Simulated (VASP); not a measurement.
# La3Re (Pm-3m) in VASP: notebook

La3Re is run at these levels: PBE; tasks: single point.

Everything below comes from runs of VASP 6.6.1. Logs are shortened: lines on timing, memory, paths and dates and some standing lists are left out, and cuts for length are marked.

## (1) The cell of the first run

Symmetry: Pm-3m, No. 221, cubic system. Conventional cell: a = 4.783 Å, b = 4.783 Å, c = 4.783 Å, α = 90.00°, β = 90.00°, γ = 90.00°. Re (site symmetry m-3m) has 12 La at 3.38 Å within 4.4 Å. La (site symmetry 4/mmm) has 4 Re at 3.38 Å and 8 La at 3.38 Å within 4.4 Å.

## (2) Single point, PBE

File INCAR:

```
SYSTEM = La3Re
PREC = Accurate
ENCUT = 600
EDIFF = 1E-6
ISMEAR = 0
SIGMA = 0.1
LREAL = .False.
LASPH = .True.
NELM = 200
ALGO = Normal
ISIF = 2
LWAVE = .False.
LCHARG = .False.
GGA = PE
NBANDS = 28
GGA_COMPAT = .False.
LMAXMIX = 6
```

File KPOINTS:

```
Automatic mesh
0
Gamma
  5 5 5
  0 0 0
```

File POSCAR:

```
La3Re
1.0
    4.7833692936      0.0000000000      0.0000000000
    0.0000000000      4.7833692936      0.0000000000
    0.0000000000      0.0000000000      4.7833692936
Re La
1 3
Direct
    0.0000000000      0.0000000000      0.0000000000
    0.0000000000      0.5000000000      0.5000000000
    0.5000000000      0.0000000000      0.5000000000
    0.5000000000      0.5000000000      0.0000000000
```

Potentials or basis: VASP PAW PBE potentials, release 64 (Re, La).

Launch:

```
$ cat potpaw_PBE.64/Re/POTCAR potpaw_PBE.64/La/POTCAR > POTCAR
$ mpirun -np 1 vasp_std > vasp.out
```

OUTCAR:

```text
SYSTEM = La3Re
   PREC = Accurate
   ENCUT = 600
   EDIFF = 1E-6
   ISMEAR = 0
   LREAL = .False.
   LASPH = .True.
   NELM = 200
   ISIF = 2
   GGA = PE

 ion  position               nearest neighbor table
   1  0.000  0.000  0.000-   2 3.38   3 3.38   4 3.38   2 3.38   3 3.38   2 3.38   4 3.38   2 3.38
                             3 3.38   4 3.38   3 3.38   4 3.38
   2  0.000  0.500  0.500-   1 3.38   3 3.38   4 3.38   1 3.38   4 3.38   1 3.38   3 3.38   1 3.38
                             3 3.38   4 3.38   4 3.38   3 3.38
   3  0.500  0.000  0.500-   1 3.38   2 3.38   4 3.38   1 3.38   4 3.38   2 3.38   4 3.38   4 3.38
                             1 3.38   2 3.38   1 3.38   2 3.38
   4  0.500  0.500  0.000-   1 3.38   2 3.38   3 3.38   2 3.38   3 3.38   1 3.38   3 3.38   3 3.38
                             1 3.38   2 3.38   2 3.38   1 3.38

  LATTYP: Found a simple cubic cell.
 ALAT       =     4.7833692936

  Lattice vectors:

 A1 = (   4.7833692936,   0.0000000000,   0.0000000000)
 A2 = (   0.0000000000,   4.7833692936,   0.0000000000)
 A3 = (   0.0000000000,   0.0000000000,   4.7833692936)

Analysis of symmetry for initial positions (statically):
=====================================================================
 Subroutine PRICEL returns:
 Original cell was already a primitive cell.

 Routine SETGRP: Setting up the symmetry group for a
 simple cubic supercell.

 Subroutine GETGRP returns: Found 48 space group operations
 (whereof 48 operations were pure point group operations)
 out of a pool of 48 trial point group operations.

The static configuration has the point symmetry O_h .

Analysis of symmetry for dynamics (positions and initial velocities):
=====================================================================
 Subroutine PRICEL returns:
 Original cell was already a primitive cell.

 Routine SETGRP: Setting up the symmetry group for a
 simple cubic supercell.

 Subroutine GETGRP returns: Found 48 space group operations
 (whereof 48 operations were pure point group operations)
 out of a pool of 48 trial point group operations.

The dynamic configuration has the point symmetry O_h .

 Subroutine INISYM returns: Found 48 space group operations
 (whereof 48 operations are pure point group operations),
 and found     1 'primitive' translations

----------------------------------------------------------------------------------------

                                     Primitive cell

  volume of cell :     109.4465

  direct lattice vectors                    reciprocal lattice vectors
     4.783369294  0.000000000  0.000000000     0.209057662  0.000000000  0.000000000
     0.000000000  4.783369294  0.000000000     0.000000000  0.209057662  0.000000000
     0.000000000  0.000000000  4.783369294     0.000000000  0.000000000  0.209057662

  length of vectors
     4.783369294  4.783369294  4.783369294     0.209057662  0.209057662  0.209057662

  position of ions in fractional coordinates (direct lattice)
     0.000000000  0.000000000  0.000000000
     0.000000000  0.500000000  0.500000000
     0.500000000  0.000000000  0.500000000
     0.500000000  0.500000000  0.000000000

  ion indices of the primitive-cell ions
   primitive index   ion index
                 1           1
                 2           2
                 3           3
                 4           4

----------------------------------------------------------------------------------------

 KPOINTS: Automatic mesh

Automatic generation of k-mesh.
 Grid dimensions read from file:
 generate k-points for:    5    5    5

 Generating k-lattice:

  Cartesian coordinates                     Fractional coordinates (reciprocal lattice)
     0.041811532  0.000000000  0.000000000     0.200000000  0.000000000  0.000000000
     0.000000000  0.041811532  0.000000000     0.000000000  0.200000000  0.000000000
     0.000000000  0.000000000  0.041811532     0.000000000  0.000000000  0.200000000

  Length of vectors
     0.041811532  0.041811532  0.041811532

  Shift w.r.t. Gamma in fractional coordinates (k-lattice)
     0.000000000  0.000000000  0.000000000

 Subroutine IBZKPT returns following result:
 ===========================================

 Found     10 irreducible k-points:

 Following reciprocal coordinates:
            Coordinates               Weight
  0.000000  0.000000  0.000000      1.000000
  0.200000  0.000000  0.000000      6.000000
  0.400000  0.000000  0.000000      6.000000
  0.200000  0.200000  0.000000     12.000000
  0.400000  0.200000  0.000000     24.000000
  0.400000  0.400000  0.000000     12.000000
  0.200000  0.200000  0.200000      8.000000
  0.400000  0.200000  0.200000     24.000000
  0.400000  0.400000  0.200000     24.000000
  0.400000  0.400000  0.400000      8.000000
   k-points           NKPTS =     10   k-points in BZ     NKDIM =     10   number of bands    NBANDS=     28
   number of dos      NEDOS =    301   number of ions     NIONS =      4
   total plane-waves  NPLWV =  64000
   dimension x,y,z NGX =    40 NGY =   40 NGZ =   40
   dimension x,y,z NGXF=    80 NGYF=   80 NGZF=   80
   ions per type =               1   3
   NGX,Y,Z   is equivalent  to a cutoff of  13.90, 13.90, 13.90 a.u.
   NGXF,Y,Z  is equivalent  to a cutoff of  27.80, 27.80, 27.80 a.u.
 SYSTEM =  La3Re
   PREC   = accura    normal or accurate (medium, high low for compatibility)
   ISTART =      0    job   : 0-new  1-cont  2-samecut
   ICHARG =      2    charge: 1-file 2-atom 10-const
   ISPIN  =      1    spin polarized calculation?
   LNONCOLLINEAR =      F non collinear calculations
   LSORBIT =      F    spin-orbit coupling
   LASPH  =      T    aspherical Exc in radial PAW
   ENCUT  =  600.0 eV  44.10 Ry    6.64 a.u.   9.55  9.55  9.55*2*pi/ulx,y,z
   NELM   =    200;   NELMIN=  2; NELMDL= -5     # of ELM steps
   EDIFF  = 0.1E-05   stopping-criterion for ELM
   LREAL  =      F    real-space projection
   EDIFFG = 0.1E-04   stopping-criterion for IOM
   NSW    =      0    number of steps for IOM
   IBRION =     -1    ionic relax: 0-MD 1-quasi-New 2-CG
   NFREE  =      0    steps in history (QN), initial steepest desc. (CG)
   ISIF   =      2    stress and relaxation
   ISYM   =      2    0-nonsym 1-usesym 2-fastsym
   POTIM  = 0.5000    time-step for ionic-motion
   TEBEG  =    0.0;   TEEND  =   0.0 temperature during run
   PSTRESS=    0.0 pullay stress
   NELECT =      40.0000    total number of electrons
   NUPDOWN=      -1.0000    fix difference up-down
   EMIN   =  10.00;   EMAX   =-10.00  energy-range for DOS
   EFERMI =   0.00;   METHOD = LEGACY
   ISMEAR =     0;   SIGMA  =   0.10  broadening in eV -4-tet -1-fermi 0-gaus
   EFERMI_NEDOS =   21; number of points for ismear=-14 and -15
   IALGO  =     38    algorithm
   IMIX   =      4    mixing-type and parameters
     AMIX     =   0.40;   BMIX     =  1.00
     AMIX_MAG =   1.60;   BMIX_MAG =  1.00
  volume/ion in A,a.u.               =      27.36       184.65
  Fermi-wavevector in a.u.,A,eV,Ry     =   1.170472  2.211871 18.640036  1.370004
  Thomas-Fermi vector in A             =   2.306930
   LORBIT       =      0    0 simple, 1 ext, 2 COOP (PROOUT), +10 PAW based schemes
   GGA     = PE    functional components
   LHFCALC =     F    Hartree Fock is set to
   AEXX    =    0.0000 exact exchange contribution
   IVDW    =     0    specifies the selected vdW correction
   LEPSILON=     F    determine dielectric tensor
   LRPA    =     F    only Hartree local field effects (RPA)
 non-spin polarized calculation
 Gauss-broadening in eV      SIGMA  =   0.10
  energy-cutoff  :      600.00
  volume of cell :      109.45
 maximum number of plane-waves:      3743
 NGX is ok and might be reduce to    40

 number of electron      39.9999993 magnetization

 Free energy of the ion-electron system (eV)
  ---------------------------------------------------
  ext. energy  EPLUGINS =         0.00000000
  ---------------------------------------------------
  free energy    TOTEN  =       -25.29735212 eV

  energy without entropy =      -25.27779752  energy(sigma->0) =      -25.28757482

 E-fermi :   9.0588     XC(G=0): -10.7666

 val. band max:        9.0513635021   @ k =   0.4000   0.4000   0.2000
 cond. band min:       9.1771129533   @ k =   0.2000   0.2000   0.0000
 fundamental gap:      0.1257494512
 Fermi energy:         9.0587844979

 k-point     1 :       0.0000    0.0000    0.0000
  band No.  band energies     occupation
      1     -23.5787      2.00000
      2     -22.9720      2.00000
      3     -22.9720      2.00000
      4      -8.1710      2.00000
      5      -8.1710      2.00000
      6      -8.1710      2.00000
[... 20 lines left out ...]
     27      11.3902      0.00000
     28      11.4424      0.00000

 k-point     2 :       0.2000    0.0000    0.0000
  band No.  band energies     occupation
      1     -23.5299      2.00000
      2     -23.0252      2.00000
      3     -22.9708      2.00000
      4      -8.0793      2.00000
      5      -8.0793      2.00000
      6      -8.0242      2.00000
[... 20 lines left out ...]
     27      11.1657      0.00000
     28      11.4270      0.00000

 k-point     3 :       0.4000    0.0000    0.0000
  band No.  band energies     occupation
      1     -23.4149      2.00000
      2     -23.1474      2.00000
      3     -22.9688      2.00000
      4      -7.8848      2.00000
      5      -7.8848      2.00000
      6      -7.6046      2.00000
[... 20 lines left out ...]
     27      11.2192      0.00000
     28      11.2580      0.00000

 k-point     4 :       0.2000    0.2000    0.0000
  band No.  band energies     occupation
      1     -23.4844      2.00000
      2     -23.0439      2.00000
      3     -22.9994      2.00000
      4      -8.1711      2.00000
      5      -7.9828      2.00000
      6      -7.7362      2.00000
[... 144 lines left out ...]
     27      10.8609      0.00000
     28      11.1009      0.00000

 k-point     9 :       0.4000    0.4000    0.2000
  band No.  band energies     occupation
      1     -23.2584      2.00000
      2     -23.1548      2.00000
      3     -23.1112      2.00000
      4      -8.5103      2.00000
      5      -7.8999      2.00000
      6      -7.5720      2.00000
[... 20 lines left out ...]
     27      10.7420      0.00000
     28      11.1307      0.00000

 k-point    10 :       0.4000    0.4000    0.4000
  band No.  band energies     occupation
      1     -23.2117      2.00000
      2     -23.1524      2.00000
      3     -23.1524      2.00000
      4      -8.8335      2.00000
      5      -7.8907      2.00000
      6      -7.8638      2.00000
[... 20 lines left out ...]
     27      10.9023      0.00000
     28      10.9133      0.00000

------------------------ aborting loop because EDIFF is reached ----------------------------------------

  FORCE on cell =-STRESS in cart. coord.  units (eV):
  Direction    XX          YY          ZZ          XY          YZ          ZX
  --------------------------------------------------------------------------------------
  -------------------------------------------------------------------------------------
  Total       -0.0008701     -0.0008701     -0.0008701      0.0000000     -0.0000000      0.0000000
  in kB       -0.0127379     -0.0127379     -0.0127379      0.0000000     -0.0000000      0.0000000
  external PRESSURE =      -0.0127379 kB  Pullay stress =       0.0000000 kB

 VOLUME and BASIS-vectors are now :
 -----------------------------------------------------------------------------
  energy-cutoff  :      600.00
  volume of cell :      109.45
      direct lattice vectors                 reciprocal lattice vectors
     4.783369294  0.000000000  0.000000000     0.209057662  0.000000000  0.000000000
     0.000000000  4.783369294  0.000000000     0.000000000  0.209057662  0.000000000
     0.000000000  0.000000000  4.783369294     0.000000000  0.000000000  0.209057662

 POSITION                                       TOTAL-FORCE (eV/Angst)
 -----------------------------------------------------------------------------------
      0.00000      0.00000      0.00000         0.000000      0.000000      0.000000
      0.00000      2.39168      2.39168         0.000000      0.000000      0.000000
      2.39168      0.00000      2.39168         0.000000      0.000000      0.000000
      2.39168      2.39168      0.00000         0.000000      0.000000      0.000000
 -----------------------------------------------------------------------------------
    total drift:                                0.000000     -0.000000     -0.000000

  FREE ENERGIE OF THE ION-ELECTRON SYSTEM (eV)
  ---------------------------------------------------
  free  energy   TOTEN  =       -25.2973521177 eV

  energy  without entropy=      -25.2777975206  energy(sigma->0) =      -25.28757482
```

Run time: 43 s. Hardware: 1 thread of Intel Xeon 8481C, shared host; peak memory 0.26 GiB.

Results:

```yaml
Free_energy: -25.2974 eV
Pressure: 0.0 GPa
Band_gap_on_the_k_mesh: zero (bands 20 and 21 overlap by 1.00 eV)
```

Caveat: spin-orbit coupling is left out, which moves the levels of the heavy elements.

## (3) Single point, PBE

File INCAR:

```
SYSTEM = La3Re
PREC = Accurate
ENCUT = 600
EDIFF = 1E-6
ISMEAR = 0
SIGMA = 0.1
LREAL = .FALSE.
LASPH = .TRUE.
NELM = 200
ALGO = Normal
ISIF = 2
LWAVE = .FALSE.
LCHARG = .FALSE.
GGA = PE
NBANDS = 28
GGA_COMPAT = .FALSE.
LMAXMIX = 6
```

File KPOINTS:

```
Automatic mesh
0
G
  4 4 4
  0 0 0
```

File POSCAR:

```
La3Re
1.0
    4.7833737692      0.0000000000      0.0000000000
    0.0000000000      4.7833737692      0.0000000000
    0.0000000000      0.0000000000      4.7833737692
Re La
1 3
Direct
    0.0000000000      0.0000000000      0.0000000000
    0.0000000000      0.5000000000      0.5000000000
    0.5000000000      0.0000000000      0.5000000000
    0.5000000000      0.5000000000      0.0000000000
```

Potentials or basis: VASP PAW PBE potentials, release 64 (Re, La).

Launch:

```
$ cat potpaw_PBE.64/Re/POTCAR potpaw_PBE.64/La/POTCAR > POTCAR
$ mpirun -np 1 vasp_std > vasp.out
```

OUTCAR:

```text
SYSTEM = La3Re
   PREC = Accurate
   ENCUT = 600
   EDIFF = 1E-6
   ISMEAR = 0
   LREAL = .FALSE.
   LASPH = .TRUE.
   NELM = 200
   ISIF = 2
   GGA = PE

 ion  position               nearest neighbor table
   1  0.000  0.000  0.000-   2 3.38   3 3.38   4 3.38   2 3.38   3 3.38   2 3.38   4 3.38   2 3.38
                             3 3.38   4 3.38   3 3.38   4 3.38
   2  0.000  0.500  0.500-   1 3.38   3 3.38   4 3.38   1 3.38   4 3.38   1 3.38   3 3.38   1 3.38
                             3 3.38   4 3.38   4 3.38   3 3.38
   3  0.500  0.000  0.500-   1 3.38   2 3.38   4 3.38   1 3.38   4 3.38   2 3.38   4 3.38   4 3.38
                             1 3.38   2 3.38   1 3.38   2 3.38
   4  0.500  0.500  0.000-   1 3.38   2 3.38   3 3.38   2 3.38   3 3.38   1 3.38   3 3.38   3 3.38
                             1 3.38   2 3.38   2 3.38   1 3.38

  LATTYP: Found a simple cubic cell.
 ALAT       =     4.7833737692

  Lattice vectors:

 A1 = (   4.7833737692,   0.0000000000,   0.0000000000)
 A2 = (   0.0000000000,   4.7833737692,   0.0000000000)
 A3 = (   0.0000000000,   0.0000000000,   4.7833737692)

Analysis of symmetry for initial positions (statically):
=====================================================================
 Subroutine PRICEL returns:
 Original cell was already a primitive cell.

 Routine SETGRP: Setting up the symmetry group for a
 simple cubic supercell.

 Subroutine GETGRP returns: Found 48 space group operations
 (whereof 48 operations were pure point group operations)
 out of a pool of 48 trial point group operations.

The static configuration has the point symmetry O_h .

Analysis of symmetry for dynamics (positions and initial velocities):
=====================================================================
 Subroutine PRICEL returns:
 Original cell was already a primitive cell.

 Routine SETGRP: Setting up the symmetry group for a
 simple cubic supercell.

 Subroutine GETGRP returns: Found 48 space group operations
 (whereof 48 operations were pure point group operations)
 out of a pool of 48 trial point group operations.

The dynamic configuration has the point symmetry O_h .

[... 109 lines left out ...]
  Fermi-wavevector in a.u.,A,eV,Ry     =   1.170471  2.211869 18.640001  1.370001
  Thomas-Fermi vector in A             =   2.306929
   LORBIT       =      0    0 simple, 1 ext, 2 COOP (PROOUT), +10 PAW based schemes
   GGA     = PE    functional components
   LHFCALC =     F    Hartree Fock is set to
   AEXX    =    0.0000 exact exchange contribution
   IVDW    =     0    specifies the selected vdW correction
   LEPSILON=     F    determine dielectric tensor
   LRPA    =     F    only Hartree local field effects (RPA)
 non-spin polarized calculation
 Gauss-broadening in eV      SIGMA  =   0.10
  energy-cutoff  :      600.00
  volume of cell :      109.45
 maximum number of plane-waves:      3743
 NGX is ok and might be reduce to    40

 number of electron      39.9999993 magnetization

 Free energy of the ion-electron system (eV)
  ---------------------------------------------------
  ext. energy  EPLUGINS =         0.00000000
  ---------------------------------------------------
  free energy    TOTEN  =       -25.08909980 eV

  energy without entropy =      -25.02173454  energy(sigma->0) =      -25.05541717

 E-fermi :   9.0733     XC(G=0): -10.7643

 val. band max:        9.0714802171   @ k =   0.5000   0.2500   0.0000
 cond. band min:       9.0804113004   @ k =   0.2500   0.2500   0.0000
 fundamental gap:      0.0089310833
 Fermi energy:         9.0732918676

 k-point     1 :       0.0000    0.0000    0.0000
  band No.  band energies     occupation
      1     -23.5626      2.00000
      2     -22.9551      2.00000
      3     -22.9551      2.00000
      4      -8.1600      2.00000
      5      -8.1600      2.00000
      6      -8.1600      2.00000
[... 299 lines left out ...]
     27      10.7601      0.00000
     28      10.7677      0.00000

------------------------ aborting loop because EDIFF is reached ----------------------------------------

  FORCE on cell =-STRESS in cart. coord.  units (eV):
  Direction    XX          YY          ZZ          XY          YZ          ZX
  --------------------------------------------------------------------------------------
  -------------------------------------------------------------------------------------
  Total        0.5274691      0.5274691      0.5274691     -0.0000000      0.0000000     -0.0000000
  in kB        7.7215526      7.7215526      7.7215526     -0.0000000      0.0000000     -0.0000000
  external PRESSURE =       7.7215526 kB  Pullay stress =       0.0000000 kB

 VOLUME and BASIS-vectors are now :
 -----------------------------------------------------------------------------
  energy-cutoff  :      600.00
  volume of cell :      109.45
      direct lattice vectors                 reciprocal lattice vectors
     4.783373769  0.000000000  0.000000000     0.209057466  0.000000000  0.000000000
     0.000000000  4.783373769  0.000000000     0.000000000  0.209057466  0.000000000
     0.000000000  0.000000000  4.783373769     0.000000000  0.000000000  0.209057466

 POSITION                                       TOTAL-FORCE (eV/Angst)
 -----------------------------------------------------------------------------------
      0.00000      0.00000      0.00000         0.000000      0.000000      0.000000
      0.00000      2.39169      2.39169         0.000000      0.000000      0.000000
      2.39169      0.00000      2.39169         0.000000      0.000000      0.000000
      2.39169      2.39169      0.00000         0.000000      0.000000      0.000000
 -----------------------------------------------------------------------------------
    total drift:                                0.000000     -0.000000     -0.000000

  FREE ENERGIE OF THE ION-ELECTRON SYSTEM (eV)
  ---------------------------------------------------
  free  energy   TOTEN  =       -25.0890998018 eV

  energy  without entropy=      -25.0217345384  energy(sigma->0) =      -25.05541717
```

It took 1.7 min on 1 thread of Intel Xeon (Emerald Rapids), shared host; peak memory 0.26 GiB.

Results:

| Quantity | Value |
| --- | --- |
| Free energy | -25.0891 eV |
| Pressure | 0.8 GPa |
| Band gap on the k mesh | zero (bands 20 and 21 overlap by 1.18 eV) |

Caveat: spin-orbit coupling is left out, which moves the levels of the heavy elements.

The gap in the log of VASP goes by the Fermi energy; the results here count the filled bands.